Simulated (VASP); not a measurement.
Input of a VASP 6.6.1 run:

File INCAR:

```
SYSTEM = NbTe
ALGO     = Normal         ! electronic algorithm
EDIFF    = 1E-6           ! SCF threshold, eV
ENCUT    = 500            ! plane-wave cutoff, eV
GGA      = PS             ! functional
GGA_COMPAT= .False.      
ISIF     = 2              ! what is computed and relaxed
ISMEAR   = 0              ! smearing method
ISPIN    = 2              ! spin polarisation
LASPH    = .True.         ! aspherical terms in the spheres
LCHARG   = .False.        ! write CHGCAR
LMAXMIX  = 4              ! l up to which the mixer works
LORBIT   = 11             ! projections on sites
LREAL    = .False.        ! projectors in reciprocal space
LWAVE    = .False.        ! write WAVECAR
MAGMOM   = 1.49 0         ! initial moments
NBANDS   = 20             ! bands
NELM     = 200            ! most SCF steps
PREC     = Accurate       ! precision mode
SIGMA    = 0.05           ! smearing width, eV
```

The input KPOINTS:

```
k-points
0
Gamma
  8 8 8
  0 0 0
```

The input POSCAR:

```
NbTe
1.0
    0.0156713832      3.1342766319      3.1342766319
    3.1499480151      0.0000000000      3.1499480151
    3.1342766319      3.1342766319      0.0156713832
Nb Te
1 1
Direct
    0.0000000000      0.0000000000      0.0000000000
    0.2500000000      0.2500000000      0.2500000000
```

Potentials or basis: VASP PAW PBE potentials, release 64 (Nb_sv, Te).

Command:

```bash
$ cat potpaw_PBE.64/Nb_sv/POTCAR potpaw_PBE.64/Te/POTCAR > POTCAR
$ mpirun -np 1 vasp_std > vasp.out
```

**Question.** Predict the pressure.

**Answer.** 0.0 GPa.

**Question.** Predict the site moments.

**Answer.** Nb +1.46; Te -0.04 μB.

**Question.** Predict the net moment.

**Answer.** 2.02 μB per cell.

Stress tensor (GPa, compression positive):
```
-0.05  0.00 -0.54
 0.00 -0.04  0.00
-0.54  0.00 -0.05
```

Caveat: the PAW data sets were made with another functional, which shifts forces and pressure a little.

Timing: a run of the PBEsol single point behind this (2 atoms in its input) took 62 s of wall time on one MPI rank of Intel Xeon 6975P-C (Granite Rapids). The host was shared with other jobs, which can slow a run.
